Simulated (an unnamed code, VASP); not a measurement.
## IrO2: VASP beside the unnamed code

```
CELL_PARAMETERS angstrom
4.47149 0.00000 0.00000
0.00000 4.47149 0.00000
0.00000 0.00000 3.15357
ATOMIC_POSITIONS crystal
Ir 0.00000 0.00000 0.00000
Ir 0.50000 0.50000 0.50000
O 0.30878 0.30878 0.00000
O 0.19122 0.80878 0.50000
O 0.69122 0.69122 0.00000
O 0.80878 0.19122 0.50000
```

Alike in both runs: functional PBEsol; k mesh 8 × 8 × 12; occupations gaussian, width 0.1 eV; no spin polarisation.

The unnamed code relaxed the structure, and its values are those at the end. VASP's run is a single point on that final structure, the one shown.

|  | VASP | unnamed code |
| --- | --- | --- |
| version | VASP 6.6.1 | unnamed code |
| potentials or method | VASP PAW PBE potentials, release 64 (Ir_sv_GW, O) | scalar-relativistic, plane waves, PAW |
| plane-wave cutoff (eV) | 700 | 420 |
| valence electrons in the cell | 58 | 58 |

```tsv
	VASP	unnamed code	unnamed code less VASP
gap on the k mesh at the Fermi level (eV)	none	none	-
pressure (GPa)	-0.3	0.0	+0.29
rms of the force components (eV/Å)	0.004	0.000	-0.0036
```

VASP's potentials were made for PBE, not for PBEsol. A gap of «none» marks a metal or a gap that the smearing closes. The functional is the same, so the differences come from potentials, cutoffs and numerics.

Neither program's run includes spin-orbit coupling.

Time and hardware:

|  | VASP | unnamed code |
| --- | --- | --- |
| wall time | not given | 21 s |
| run on | 1 core | 2 threads |
| processor | Intel Xeon 6975P-C (Granite Rapids) | Intel Xeon 6975P-C (Granite Rapids) |
| launch command | `mpirun -np 1 vasp_std > vasp.out` | `dft run input.yaml --threads 2 --pin off --max-ram 5120MiB --backend cpu --events-out ev --progress --plain --runs-dir out` |

Each run was timed once on a shared host, so it is rough. The unnamed code's time covers its whole relaxation, of 7 steps. The unnamed code was a development build.
